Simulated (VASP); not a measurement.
# Al (Im-3m) in VASP: further runs

Al is run at these levels: LDA; tasks: single point.

Program: VASP 6.6.1. These are calculated values, not measurements. Logs are shortened: lines on timing, memory, paths and dates and some standing lists are left out, and cuts for length are marked.

### 1 The cell of the first run

Symmetry: Im-3m, No. 229, cubic system. The conventional cell has a = 3.210 Å, b = 3.210 Å, c = 3.210 Å, α = 90.00°, β = 90.00°, γ = 90.00°. Al (site symmetry m-3m) has 14 Al at 2.78 to 3.21 Å within 3.7 Å.

This isn't the form of Al at room conditions, which is fcc.

### 2 Single point, LDA

The input, INCAR:

```
SYSTEM = Al
ALGO = Normal ; EDIFF = 1E-6
ENCUT = 500 ; GGA = CA
GGA_COMPAT = .False. ; ISIF = 2
ISMEAR = 0 ; LASPH = .True.
LCHARG = .False. ; LREAL = .False.
LWAVE = .False. ; NBANDS = 8
NELM = 120 ; PREC = Accurate
SIGMA = 0.05
```

The input, KPOINTS:

```
k-points
0
Gamma
  20 20 20
  0 0 0
```

The input, POSCAR:

```
Al
1.0
    1.6049626007      1.6049626007      1.6049626007
   -1.6049626007      1.6049626007      1.6049626007
   -1.6049626007     -1.6049626007      1.6049626007
Al
1
Direct
    0.0000000000      0.0000000000      0.0000000000
```

Potentials or basis: VASP PAW LDA potentials, release 64 (Al).

The run is started by

```console
cat potpaw_LDA.64/Al/POTCAR > POTCAR
mpirun -np 1 vasp_std > vasp.out
```

OUTCAR:

```text
SYSTEM = Al
   EDIFF = 1E-6
   ENCUT = 500
   GGA = CA
   ISIF = 2
   ISMEAR = 0
   LASPH = .True.
   LREAL = .False.
   NELM = 120
   PREC = Accurate

 ion  position               nearest neighbor table
   1  0.000  0.000  0.000-

  LATTYP: Found a body centered cubic cell.
 ALAT       =     3.2099252014

  Lattice vectors:

 A1 = (   1.6049626007,  -1.6049626007,  -1.6049626007)
 A2 = (   1.6049626007,   1.6049626007,   1.6049626007)
 A3 = (  -1.6049626007,  -1.6049626007,   1.6049626007)

Analysis of symmetry for initial positions (statically):
=====================================================================
 Subroutine PRICEL returns:
 Original cell was already a primitive cell.

 Routine SETGRP: Setting up the symmetry group for a
 body centered cubic supercell.

 Subroutine GETGRP returns: Found 48 space group operations
 (whereof 48 operations were pure point group operations)
 out of a pool of 48 trial point group operations.

The static configuration has the point symmetry O_h .

Analysis of symmetry for dynamics (positions and initial velocities):
=====================================================================
 Subroutine PRICEL returns:
 Original cell was already a primitive cell.

 Routine SETGRP: Setting up the symmetry group for a
 body centered cubic supercell.

 Subroutine GETGRP returns: Found 48 space group operations
 (whereof 48 operations were pure point group operations)
 out of a pool of 48 trial point group operations.

The dynamic configuration has the point symmetry O_h .

 Subroutine INISYM returns: Found 48 space group operations
 (whereof 48 operations are pure point group operations),
 and found     1 'primitive' translations

----------------------------------------------------------------------------------------

                                     Primitive cell

  volume of cell :      16.5369

  direct lattice vectors                    reciprocal lattice vectors
     1.604962601  1.604962601  1.604962601     0.311533739  0.000000000  0.311533739
    -1.604962601  1.604962601  1.604962601    -0.311533739  0.311533739  0.000000000
    -1.604962601 -1.604962601  1.604962601     0.000000000 -0.311533739  0.311533739

  length of vectors
     2.779876769  2.779876769  2.779876769     0.440575239  0.440575239  0.440575239

  position of ions in fractional coordinates (direct lattice)
     0.000000000  0.000000000  0.000000000

  ion indices of the primitive-cell ions
   primitive index   ion index
                 1           1

----------------------------------------------------------------------------------------

 KPOINTS: k-points

Automatic generation of k-mesh.
 Grid dimensions read from file:
 generate k-points for:   20   20   20

 Generating k-lattice:

  Cartesian coordinates                     Fractional coordinates (reciprocal lattice)
     0.015576687  0.000000000  0.015576687     0.050000000  0.000000000  0.000000000
    -0.015576687  0.015576687  0.000000000     0.000000000  0.050000000  0.000000000
     0.000000000 -0.015576687  0.015576687     0.000000000  0.000000000  0.050000000

  Length of vectors
     0.022028762  0.022028762  0.022028762

  Shift w.r.t. Gamma in fractional coordinates (k-lattice)
     0.000000000  0.000000000  0.000000000

 Subroutine IBZKPT returns following result:
 ===========================================

 Found    256 irreducible k-points:

 Following reciprocal coordinates:
            Coordinates               Weight
  0.000000  0.000000  0.000000      1.000000
  0.050000  0.000000  0.000000     12.000000
  0.100000  0.000000  0.000000     12.000000
  0.150000  0.000000  0.000000     12.000000
  0.200000  0.000000  0.000000     12.000000
  0.250000  0.000000  0.000000     12.000000
[... 16 lines left out ...]
  0.300000  0.100000  0.000000     48.000000
  0.350000  0.100000 -0.000000     48.000000
 [... further k-points ...]
   k-points           NKPTS =    256   k-points in BZ     NKDIM =    256   number of bands    NBANDS=      8
   number of dos      NEDOS =    301   number of ions     NIONS =      1
   total plane-waves  NPLWV =   8000
   dimension x,y,z NGX =    20 NGY =   20 NGZ =   20
   dimension x,y,z NGXF=    40 NGYF=   40 NGZF=   40
   ions per type =               1
   NGX,Y,Z   is equivalent  to a cutoff of  11.96, 11.96, 11.96 a.u.
   NGXF,Y,Z  is equivalent  to a cutoff of  23.92, 23.92, 23.92 a.u.
 SYSTEM =  Al
   PREC   = accura    normal or accurate (medium, high low for compatibility)
   ISTART =      0    job   : 0-new  1-cont  2-samecut
   ICHARG =      2    charge: 1-file 2-atom 10-const
   ISPIN  =      1    spin polarized calculation?
   LNONCOLLINEAR =      F non collinear calculations
   LSORBIT =      F    spin-orbit coupling
   LASPH  =      T    aspherical Exc in radial PAW
   ENCUT  =  500.0 eV  36.75 Ry    6.06 a.u.   5.07  5.07  5.07*2*pi/ulx,y,z
   NELM   =    120;   NELMIN=  2; NELMDL= -5     # of ELM steps
   EDIFF  = 0.1E-05   stopping-criterion for ELM
   LREAL  =      F    real-space projection
   EDIFFG = 0.1E-04   stopping-criterion for IOM
   NSW    =      0    number of steps for IOM
   IBRION =     -1    ionic relax: 0-MD 1-quasi-New 2-CG
   NFREE  =      0    steps in history (QN), initial steepest desc. (CG)
   ISIF   =      2    stress and relaxation
   ISYM   =      2    0-nonsym 1-usesym 2-fastsym
   POTIM  = 0.5000    time-step for ionic-motion
   TEBEG  =    0.0;   TEEND  =   0.0 temperature during run
   PSTRESS=    0.0 pullay stress
   NELECT =       3.0000    total number of electrons
   NUPDOWN=      -1.0000    fix difference up-down
   EMIN   =  10.00;   EMAX   =-10.00  energy-range for DOS
   EFERMI =   0.00;   METHOD = LEGACY
   ISMEAR =     0;   SIGMA  =   0.05  broadening in eV -4-tet -1-fermi 0-gaus
   EFERMI_NEDOS =   21; number of points for ismear=-14 and -15
   IALGO  =     38    algorithm
   IMIX   =      4    mixing-type and parameters
     AMIX     =   0.40;   BMIX     =  1.00
     AMIX_MAG =   1.60;   BMIX_MAG =  1.00
  volume/ion in A,a.u.               =      16.54       111.60
  Fermi-wavevector in a.u.,A,eV,Ry     =   0.926752  1.751308 11.685633  0.858870
  Thomas-Fermi vector in A             =   2.052748
   LORBIT       =      0    0 simple, 1 ext, 2 COOP (PROOUT), +10 PAW based schemes
   GGA     = CA    functional components
   LHFCALC =     F    Hartree Fock is set to
   AEXX    =    0.0000 exact exchange contribution
   IVDW    =     0    specifies the selected vdW correction
   LEPSILON=     F    determine dielectric tensor
   LRPA    =     F    only Hartree local field effects (RPA)
 non-spin polarized calculation
 Gauss-broadening in eV      SIGMA  =   0.05
  energy-cutoff  :      500.00
  volume of cell :       16.54
 maximum number of plane-waves:       431
   NGX = 11   NGY = 11   NGZ = 11

 number of electron       3.0000000 magnetization

 Free energy of the ion-electron system (eV)
  ---------------------------------------------------
  ext. energy  EPLUGINS =         0.00000000
  ---------------------------------------------------
  free energy    TOTEN  =        -4.08976878 eV

  energy without entropy =       -4.08932859  energy(sigma->0) =       -4.08954868

 E-fermi :   7.7937     XC(G=0): -10.3389

 val. band max:        7.7834057851   @ k =   0.5000   0.2500   0.0500
 cond. band min:       7.8274022265   @ k =   0.5000   0.4500   0.4000
 fundamental gap:      0.0439964414
 Fermi energy:         7.7936763496

 k-point     1 :       0.0000    0.0000    0.0000
  band No.  band energies     occupation
      1      -3.3114      2.00000
      2      20.9503      0.00000
      3      20.9503      0.00000
      4      20.9503      0.00000
      5      22.1636      0.00000
      6      22.1636      0.00000
      7      22.1636      0.00000
      8      24.0361      0.00000

 k-point     2 :       0.0500    0.0000    0.0000
  band No.  band energies     occupation
      1      -3.2397      2.00000
      2      19.9402      0.00000
      3      20.3053      0.00000
      4      20.6574      0.00000
      5      21.8977      0.00000
      6      22.6463      0.00000
      7      22.9274      0.00000
      8      23.3644      0.00000

 k-point     3 :       0.1000    0.0000    0.0000
  band No.  band energies     occupation
      1      -3.0249      2.00000
      2      18.1014      0.00000
      3      19.3927      0.00000
      4      19.9744      0.00000
      5      21.2659      0.00000
      6      22.4445      0.00000
      7      23.3437      0.00000
      8      24.1127      0.00000

 k-point     4 :       0.1500    0.0000    0.0000
  band No.  band energies     occupation
      1      -2.6675      2.00000
      2      16.0649      0.00000
      3      18.5535      0.00000
      4      19.1738      0.00000
      5      20.5250      0.00000
      6      21.7367      0.00000
      7      23.9480      0.00000
      8      24.3504      0.00000

 k-point     5 :       0.2000    0.0000    0.0000
  band No.  band energies     occupation
      1      -2.1687      2.00000
      2      14.0213      0.00000
      3      17.8200      0.00000
      4      18.3958      0.00000
      5      19.8102      0.00000
      6      21.0978      0.00000
      7      24.6068      0.00000
      8      24.7191      0.00000

 k-point     6 :       0.2500    0.0000    0.0000
  band No.  band energies     occupation
      1      -1.5299      2.00000
      2      12.0400      0.00000
      3      17.1986      0.00000
      4      17.6999      0.00000
      5      19.1753      0.00000
      6      20.5257      0.00000
      7      25.2050      0.00000
      8      25.3459      0.00000

 k-point     7 :       0.3000    0.0000    0.0000
  band No.  band energies     occupation
      1      -0.7531      2.00000
      2      10.1499      0.00000
      3      16.6906      0.00000
      4      17.1130      0.00000
      5      18.6428      0.00000
      6      20.0318      0.00000
      7      25.7979      0.00000
      8      26.1783      0.00000

 k-point     8 :       0.3500    0.0000    0.0000
  band No.  band energies     occupation
      1       0.1596      2.00000
      2       8.3650      0.00000
      3      16.2962      0.00000
      4      16.6484      0.00000
      5      18.2230      0.00000
      6      19.6307      0.00000
      7      26.4834      0.00000
      8      27.1002      0.00000

 k-point     9 :       0.4000    0.0000    0.0000
  band No.  band energies     occupation
      1       1.2049      2.00000
      2       6.6940      2.00000
      3      16.0149      0.00000
      4      16.3130      0.00000
      5      17.9208      0.00000
      6      19.3350      0.00000
      7      27.2286      0.00000
      8      28.0816      0.00000

 k-point    10 :       0.4500    0.0000    0.0000
  band No.  band energies     occupation
      1       2.3769      2.00000
      2       5.1458      2.00000
      3      15.8463      0.00000
      4      16.1105      0.00000
      5      17.7388      0.00000
      6      19.1540      0.00000
      7      27.9338      0.00000
      8      29.0135      0.00000
[... 78 lines left out ...]
 k-point    18 :       0.4000    0.0500    0.0000
  band No.  band energies     occupation
      1       0.7182      2.00000
      2       7.5644      2.00000
      3      15.1410      0.00000
      4      16.3854      0.00000
      5      18.5799      0.00000
      6      20.1553      0.00000
      7      26.1427      0.00000
      8      28.2531      0.00000

 k-point    19 :       0.4500    0.0500    0.0000
  band No.  band energies     occupation
      1       1.8277      2.00000
      2       5.9542      2.00000
      3      14.8914      0.00000
      4      16.1409      0.00000
      5      18.3312      0.00000
      6      19.9312      0.00000
      7      27.0071      0.00000
      8      28.9390      0.00000

 k-point    20 :       0.5000    0.0500    0.0000
  band No.  band energies     occupation
      1       3.0522      2.00000
      2       4.4788      2.00000
      3      14.7661      0.00000
      4      16.0186      0.00000
      5      18.2062      0.00000
      6      19.8170      0.00000
      7      27.7898      0.00000
      8      29.0482      0.00000

 k-point    21 :       0.2000    0.1000    0.0000
  band No.  band energies     occupation
      1      -2.4535      2.00000
      2      16.1169      0.00000
      3      16.3188      0.00000
      4      18.5728      0.00000
      5      21.5976      0.00000
      6      21.7807      0.00000
      7      24.0070      0.00000
      8      24.5084      0.00000

 k-point    22 :       0.2500    0.1000    0.0000
  band No.  band energies     occupation
      1      -1.9554      2.00000
      2      14.1842      0.00000
      3      15.4356      0.00000
      4      17.8538      0.00000
      5      21.0440      0.00000
      6      21.9136      0.00000
      7      23.9951      0.00000
      8      25.4969      0.00000

 k-point    23 :       0.3000    0.1000    0.0000
  band No.  band energies     occupation
      1      -1.3176      2.00000
      2      12.2204      0.00000
      3      14.7433      0.00000
      4      17.2160      0.00000
      5      20.4303      0.00000
      6      22.0341      0.00000
      7      23.9602      0.00000
      8      26.6629      0.00000

 k-point    24 :       0.3500    0.1000   -0.0000
  band No.  band energies     occupation
      1      -0.5419      2.00000
      2      10.3395      0.00000
      3      14.1733      0.00000
      4      16.6816      0.00000
      5      19.9012      0.00000
      6      21.9469      0.00000
      7      24.2772      0.00000
      8      27.6887      0.00000

 [... further k-points ...]

------------------------ aborting loop because EDIFF is reached ----------------------------------------

  FORCE on cell =-STRESS in cart. coord.  units (eV):
  Direction    XX          YY          ZZ          XY          YZ          ZX
  --------------------------------------------------------------------------------------
  -------------------------------------------------------------------------------------
  Total       -0.1379227     -0.1379227     -0.1379227      0.0000000      0.0000000     -0.0000000
  in kB      -13.3626193    -13.3626193    -13.3626193      0.0000000      0.0000000     -0.0000000
  external PRESSURE =     -13.3626193 kB  Pullay stress =       0.0000000 kB

 VOLUME and BASIS-vectors are now :
 -----------------------------------------------------------------------------
  energy-cutoff  :      500.00
  volume of cell :       16.54
      direct lattice vectors                 reciprocal lattice vectors
     1.604962601  1.604962601  1.604962601     0.311533739  0.000000000  0.311533739
    -1.604962601  1.604962601  1.604962601    -0.311533739  0.311533739  0.000000000
    -1.604962601 -1.604962601  1.604962601     0.000000000 -0.311533739  0.311533739

 POSITION                                       TOTAL-FORCE (eV/Angst)
 -----------------------------------------------------------------------------------
      0.00000      0.00000      0.00000         0.000000     -0.000000     -0.000000
 -----------------------------------------------------------------------------------
    total drift:                                0.000000     -0.000000      0.000000

  FREE ENERGIE OF THE ION-ELECTRON SYSTEM (eV)
  ---------------------------------------------------
  free  energy   TOTEN  =        -4.0897687781 eV

  energy  without entropy=       -4.0893285860  energy(sigma->0) =       -4.08954868
```

Run time: 25 s. Hardware: 1 thread of Intel Xeon (Emerald Rapids), shared host; peak memory 0.13 GiB.

Results:

- Free energy: -4.0898 eV
- Pressure: -1.3 GPa
- Band gap on the k mesh: zero (an odd number of electrons rules out a gap without spin polarisation)

### 3 Single point, LDA

This run uses another cell than the first one, of 15.89 Å³/atom.

The input, INCAR:

```
PREC = Accurate ; ENCUT = 500
EDIFF = 1E-6 ; ISMEAR = 0
SIGMA = 0.05 ; LREAL = False
LASPH = True ; NELM = 120
ALGO = Normal ; ISIF = 2
LWAVE = False ; LCHARG = False
GGA = CA ; NBANDS = 8
GGA_COMPAT = False
```

The input, KPOINTS:

```
Automatic mesh
0
Gamma
  21 21 21
```

The input, POSCAR:

```
Al
1.0
    1.5837023146      1.5837023146      1.5837023146
   -1.5837023146      1.5837023146      1.5837023146
   -1.5837023146     -1.5837023146      1.5837023146
Al
1
Direct
    0.0000000000      0.0000000000      0.0000000000
```

Potentials or basis: VASP PAW LDA potentials, release 64 (Al).

The run is started by

```console
cat potpaw_LDA.64/Al/POTCAR > POTCAR
mpirun -np 1 vasp_std > vasp.out
```

It took 29 s on 1 thread of Intel Xeon 8481C, shared host; peak memory 0.13 GiB.

It converged, with:

* Free energy: -4.0900 eV
* Pressure: 1.5 GPa
* Band gap on the k mesh: zero (an odd number of electrons rules out a gap without spin polarisation)

Levels at points of the mesh, in eV from the Fermi level:
```
           k point  band 1  band 2  band 3  band 4  band 5  band 6
(0.00, 0.00, 0.00)  -11.38   13.40   13.40   13.40   14.96   14.96
```

The gap in the log of VASP goes by the Fermi energy; the results here count the filled bands.